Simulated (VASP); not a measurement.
# BN (P6_3/mmc) in VASP: relaxation of cell and atoms with PBE+D3(BJ)

Aim: the relaxation of cell and atoms of BN with PBE+D3(BJ).

Everything below comes from runs of VASP 6.6.1. Logs are shortened: lines on timing, memory, paths and dates and some standing lists are left out, and cuts for length are marked.

**1. The cell of the first run**

The structure is hexagonal, space group P6_3/mmc (No. 194). The conventional cell has a = 2.540 Å, b = 2.540 Å, c = 6.598 Å, α = 90.00°, β = 90.00°, γ = 120.00°. B (site symmetry -6m2) has 3 N at 1.47 Å within 2.0 Å. Within 2.0 Å of N (site symmetry -6m2) lie 3 B at 1.47 Å.

**2. Relaxation of cell and atoms, PBE+D3(BJ)**

Contents of INCAR:

```
SYSTEM = BN
PREC = Accurate ; ENCUT = 600
EDIFF = 1E-7 ; ISMEAR = 0
SIGMA = 0.1 ; LREAL = .FALSE.
LASPH = .TRUE. ; NELM = 120
ALGO = Normal ; ISIF = 3
LWAVE = .FALSE. ; LCHARG = .FALSE.
GGA = PE ; IVDW = 12
IBRION = 2 ; NSW = 100
EDIFFG = -0.05 ; GGA_COMPAT = .FALSE.
NELMIN = 4
```

Contents of KPOINTS:

```
regular mesh
0
G
  9 9 4
  0 0 0
```

Contents of POSCAR:

```
BN
1.0
    2.5400000000      0.0000000000      0.0000000000
   -1.2700000000      2.1997045300      0.0000000000
    0.0000000000      0.0000000000      6.5980000000
B N
2 2
Direct
    0.3333333300      0.6666666700      0.2500000000
    0.6666666700      0.3333333300      0.7500000000
    0.3333333300      0.6666666700      0.7500000000
    0.6666666700      0.3333333300      0.2500000000
```

Potentials or basis: VASP PAW PBE potentials, release 64 (B, N).

Launch:

```console
cat potpaw_PBE.64/B/POTCAR potpaw_PBE.64/N/POTCAR > POTCAR
mpirun -np 1 vasp_std > vasp.out
```

OUTCAR:

```text
SYSTEM = BN
   PREC = Accurate
   ENCUT = 600
   EDIFF = 1E-7
   ISMEAR = 0
   LREAL = .FALSE.
   LASPH = .TRUE.
   NELM = 120
   ISIF = 3
   GGA = PE
   IVDW = 12
   IBRION = 2
   NSW = 100
   EDIFFG = -0.05
   NELMIN = 4
 IVDW          = 12

 ion  position               nearest neighbor table
   1  0.333  0.667  0.250-   4 1.47   4 1.47   4 1.47
   2  0.667  0.333  0.750-   3 1.47   3 1.47   3 1.47
   3  0.333  0.667  0.750-   2 1.47   2 1.47   2 1.47
   4  0.667  0.333  0.250-   1 1.47   1 1.47   1 1.47

  LATTYP: Found a hexagonal cell.
 ALAT       =     2.5400000000
 C/A-ratio  =     2.5976377953

  Lattice vectors:

 A1 = (   2.5400000000,   0.0000000000,   0.0000000000)
 A2 = (  -1.2700000000,   2.1997045300,   0.0000000000)
 A3 = (   0.0000000000,   0.0000000000,   6.5980000000)

Analysis of symmetry for initial positions (statically):
=====================================================================
 Subroutine PRICEL returns:
 Original cell was already a primitive cell.

 Routine SETGRP: Setting up the symmetry group for a
 hexagonal supercell.

 Subroutine GETGRP returns: Found 24 space group operations
 (whereof 12 operations were pure point group operations)
 out of a pool of 24 trial point group operations.

The static configuration has the point symmetry D_3d.
 The point group associated with its full space group is D_6h.

Analysis of symmetry for dynamics (positions and initial velocities):
=====================================================================
 Subroutine PRICEL returns:
 Original cell was already a primitive cell.

 Routine SETGRP: Setting up the symmetry group for a
 hexagonal supercell.

 Subroutine GETGRP returns: Found 24 space group operations
 (whereof 12 operations were pure point group operations)
 out of a pool of 24 trial point group operations.

The dynamic configuration has the point symmetry D_3d.
 The point group associated with its full space group is D_6h.

 Subroutine INISYM returns: Found 24 space group operations
 (whereof 12 operations are pure point group operations),
 and found     1 'primitive' translations

----------------------------------------------------------------------------------------

                                     Primitive cell

  volume of cell :      36.8647

  direct lattice vectors                    reciprocal lattice vectors
     2.540000000  0.000000000  0.000000000     0.393700787  0.227303255  0.000000000
    -1.270000000  2.199704530  0.000000000     0.000000000  0.454606510  0.000000000
     0.000000000  0.000000000  6.598000000     0.000000000  0.000000000  0.151561079

  length of vectors
     2.540000000  2.540000004  6.598000000     0.454606511  0.454606510  0.151561079

  position of ions in fractional coordinates (direct lattice)
     0.333333330  0.666666670  0.250000000
     0.666666670  0.333333330  0.750000000
     0.333333330  0.666666670  0.750000000
     0.666666670  0.333333330  0.250000000

  ion indices of the primitive-cell ions
   primitive index   ion index
                 1           1
                 2           2
                 3           3
                 4           4

----------------------------------------------------------------------------------------

 KPOINTS: regular mesh

Automatic generation of k-mesh.
 Grid dimensions read from file:
 generate k-points for:    9    9    4

 Generating k-lattice:

  Cartesian coordinates                     Fractional coordinates (reciprocal lattice)
     0.043744532  0.025255917  0.000000000     0.111111111  0.000000000  0.000000000
     0.000000000  0.050511834  0.000000000     0.000000000  0.111111111  0.000000000
     0.000000000  0.000000000  0.037890270     0.000000000  0.000000000  0.250000000

  Length of vectors
     0.050511835  0.050511834  0.037890270

  Shift w.r.t. Gamma in fractional coordinates (k-lattice)
     0.000000000  0.000000000  0.000000000

 Subroutine IBZKPT returns following result:
 ===========================================

 Found     36 irreducible k-points:

 Following reciprocal coordinates:
            Coordinates               Weight
  0.000000  0.000000  0.000000      1.000000
  0.111111  0.000000  0.000000      6.000000
  0.222222 -0.000000  0.000000      6.000000
  0.333333  0.000000  0.000000      6.000000
  0.444444 -0.000000  0.000000      6.000000
  0.111111  0.111111  0.000000      6.000000
[... 16 lines left out ...]
  0.333333  0.222222  0.250000     24.000000
  0.333333  0.333333  0.250000      4.000000
 [... further k-points ...]
   k-points           NKPTS =     36   k-points in BZ     NKDIM =     36   number of bands    NBANDS=     12
   number of dos      NEDOS =    301   number of ions     NIONS =      4
   total plane-waves  NPLWV =  21600
   dimension x,y,z NGX =    20 NGY =   20 NGZ =   54
   dimension x,y,z NGXF=    40 NGYF=   40 NGZF=  108
   ions per type =               2   2
   NGX,Y,Z   is equivalent  to a cutoff of  13.09, 13.09, 13.61 a.u.
   NGXF,Y,Z  is equivalent  to a cutoff of  26.18, 26.18, 27.21 a.u.
 SYSTEM =  BN
   PREC   = accura    normal or accurate (medium, high low for compatibility)
   ISTART =      0    job   : 0-new  1-cont  2-samecut
   ICHARG =      2    charge: 1-file 2-atom 10-const
   ISPIN  =      1    spin polarized calculation?
   LNONCOLLINEAR =      F non collinear calculations
   LSORBIT =      F    spin-orbit coupling
   LASPH  =      T    aspherical Exc in radial PAW
   ENCUT  =  600.0 eV  44.10 Ry    6.64 a.u.   5.07  5.07 13.18*2*pi/ulx,y,z
   NELM   =    120;   NELMIN=  4; NELMDL= -5     # of ELM steps
   EDIFF  = 0.1E-06   stopping-criterion for ELM
   LREAL  =      F    real-space projection
   EDIFFG = -.5E-01   stopping-criterion for IOM
   NSW    =    100    number of steps for IOM
   IBRION =      2    ionic relax: 0-MD 1-quasi-New 2-CG
   NFREE  =      1    steps in history (QN), initial steepest desc. (CG)
   ISIF   =      3    stress and relaxation
   ISYM   =      2    0-nonsym 1-usesym 2-fastsym
   POTIM  = 0.5000    time-step for ionic-motion
   TEBEG  =    0.0;   TEEND  =   0.0 temperature during run
   PSTRESS=    0.0 pullay stress
   NELECT =      16.0000    total number of electrons
   NUPDOWN=      -1.0000    fix difference up-down
   EMIN   =  10.00;   EMAX   =-10.00  energy-range for DOS
   EFERMI =   0.00;   METHOD = LEGACY
   ISMEAR =     0;   SIGMA  =   0.10  broadening in eV -4-tet -1-fermi 0-gaus
   EFERMI_NEDOS =   21; number of points for ismear=-14 and -15
   IALGO  =     38    algorithm
   IMIX   =      4    mixing-type and parameters
     AMIX     =   0.40;   BMIX     =  1.00
     AMIX_MAG =   1.60;   BMIX_MAG =  1.00
  volume/ion in A,a.u.               =       9.22        62.19
  Fermi-wavevector in a.u.,A,eV,Ry     =   1.239495  2.342305 20.903274  1.536347
  Thomas-Fermi vector in A             =   2.373976
   LORBIT       =      0    0 simple, 1 ext, 2 COOP (PROOUT), +10 PAW based schemes
   GGA     = PE    functional components
   LHFCALC =     F    Hartree Fock is set to
   AEXX    =    0.0000 exact exchange contribution
   IVDW    =    12    specifies the selected vdW correction
   LEPSILON=     F    determine dielectric tensor
   LRPA    =     F    only Hartree local field effects (RPA)
 conjugate gradient relaxation of ions
 non-spin polarized calculation
 Gauss-broadening in eV      SIGMA  =   0.10
  energy-cutoff  :      600.00
  volume of cell :       36.86
 maximum number of plane-waves:      1250
   NGX = 11   NGY = 11   NGZ = 27

--------------------------------------- Ionic step        1  -------------------------------------------

 number of electron      16.0000000 magnetization

 Free energy of the ion-electron system (eV)
  ---------------------------------------------------
  ext. energy  EPLUGINS =         0.00000000
  ---------------------------------------------------
  free energy    TOTEN  =       -35.13131038 eV

  energy without entropy =      -35.13131038  energy(sigma->0) =      -35.13131038

------------------------ aborting loop because EDIFF is reached ----------------------------------------

 Edisp (eV)   -0.55291

 E8    (eV) :    -0.1621

  FORCE on cell =-STRESS in cart. coord.  units (eV):
  Direction    XX          YY          ZZ          XY          YZ          ZX
  --------------------------------------------------------------------------------------
  -------------------------------------------------------------------------------------
  Total      -3.13281    -3.13281    -0.03105    -0.00000     0.00000     0.00000
  in kB    -136.15529  -136.15529    -1.34938    -0.00000     0.00000     0.00000
  external pressure =      -91.22 kB  Pullay stress =        0.00 kB
[... 65 lines left out ...]
  energy  without entropy=      -35.5664567419  energy(sigma->0) =      -35.56645674

--------------------------------------- Ionic step        3  -------------------------------------------

 number of electron      15.9999998 magnetization

 Free energy of the ion-electron system (eV)
  ---------------------------------------------------
  ext. energy  EPLUGINS =         0.00000000
  ---------------------------------------------------
  free energy    TOTEN  =       -35.15884035 eV

  energy without entropy =      -35.15884035  energy(sigma->0) =      -35.15884035

 E-fermi :   2.7911     XC(G=0): -10.1055

 val. band max:        2.3091591084   @ k =   0.3333   0.3333   0.5000
 cond. band min:       6.6896915816   @ k =   0.4444   0.1111   0.0000
 fundamental gap:      4.3805324733
 Fermi energy:         2.7911379263

 k-point     1 :       0.0000    0.0000    0.0000
  band No.  band energies     occupation
      1     -15.4742      2.00000
      2     -15.1647      2.00000
      3      -3.9146      2.00000
      4      -1.7187      2.00000
      5       0.9747      2.00000
      6       0.9747      2.00000
      7       1.0143      2.00000
      8       1.0143      2.00000
      9       7.6127      0.00000
     10      12.6907      0.00000
     11      13.8239      0.00000
     12      13.8239      0.00000
[... 331 lines left out ...]
 k-point    24 :       0.3333    0.3333    0.2500
  band No.  band energies     occupation
      1     -11.6631      2.00000
      2     -11.6631      2.00000
      3      -5.6209      2.00000
      4      -5.5007      2.00000
      5      -4.8328      2.00000
      6      -4.8328      2.00000
      7       2.2648      2.00000
      8       2.2648      2.00000
      9       7.0556      0.00000
     10       7.0556      0.00000
     11      13.3896      0.00000
     12      15.5832      0.00000

 [... further k-points ...]

------------------------ aborting loop because EDIFF is reached ----------------------------------------

 Edisp (eV)   -0.56768

 E8    (eV) :    -0.1664

  FORCE on cell =-STRESS in cart. coord.  units (eV):
  Direction    XX          YY          ZZ          XY          YZ          ZX
  --------------------------------------------------------------------------------------
  -------------------------------------------------------------------------------------
  Total      -0.07522    -0.07522    -0.04325     0.00000    -0.00000    -0.00000
  in kB      -3.35580    -3.35580    -1.92974     0.00000    -0.00000    -0.00000
  external pressure =       -2.88 kB  Pullay stress =        0.00 kB
[... 19 lines left out ...]
  FREE ENERGIE OF THE ION-ELECTRON SYSTEM (eV)
  ---------------------------------------------------
  free  energy   TOTEN  =       -35.7265236748 eV

  energy  without entropy=      -35.7265236748  energy(sigma->0) =      -35.72652367

 reached required accuracy - stopping structural energy minimisation
```

It took 36 s on 1 thread of Intel Xeon 8481C, shared host; peak memory 0.17 GiB.

Results:

- Free energy: -35.7265 eV
- Relaxed volume: 8.98 Å³/atom
- Relaxed cell: a = 2.507 Å, b = 2.507 Å, c = 6.597 Å, α = 90.00°, β = 90.00°, γ = 120.00°
- Space group after relaxing (to 0.1 Å): P6_3/mmc (No. 194)
- Energy gained by relaxing: 10.6 meV/atom
- Ionic steps: 3
- Pressure after relaxing: -0.3 GPa
- Band gap on the k mesh: 4.38 eV (least direct gap 4.63 eV)
- Dispersion energy per atom: -0.142 eV

Stress tensor (GPa, compression positive):
```
-0.34  0.00  0.00
 0.00 -0.34  0.00
 0.00  0.00 -0.19
```

Step by step:
| step | energy change (eV) | largest force (eV/Å) | pressure (GPa) | volume (Å³) |
| --- | --- | --- | --- | --- |
| 1 | 0.0000 | 0.0000 | -9.12 | 36.86 |
| 2 | 0.1178 | 0.0000 | 20.25 | 34.12 |
| 3 | -0.0423 | 0.0000 | -0.29 | 35.91 |

Final structure:
```xyz
4
Lattice="2.5071 0.0000 0.0000 -1.2535 2.1712 0.0000 0.0000 0.0000 6.5972" Properties=species:S:1:pos:R:3 pbc="T T T"
B     0.0000    1.4475    1.6493
B     1.2535    0.7237    4.9479
N     0.0000    1.4475    4.9479
N     1.2535    0.7237    1.6493
```

A k mesh can miss the band edges. PBE gaps usually lie below the measured ones, often by a third to a half.
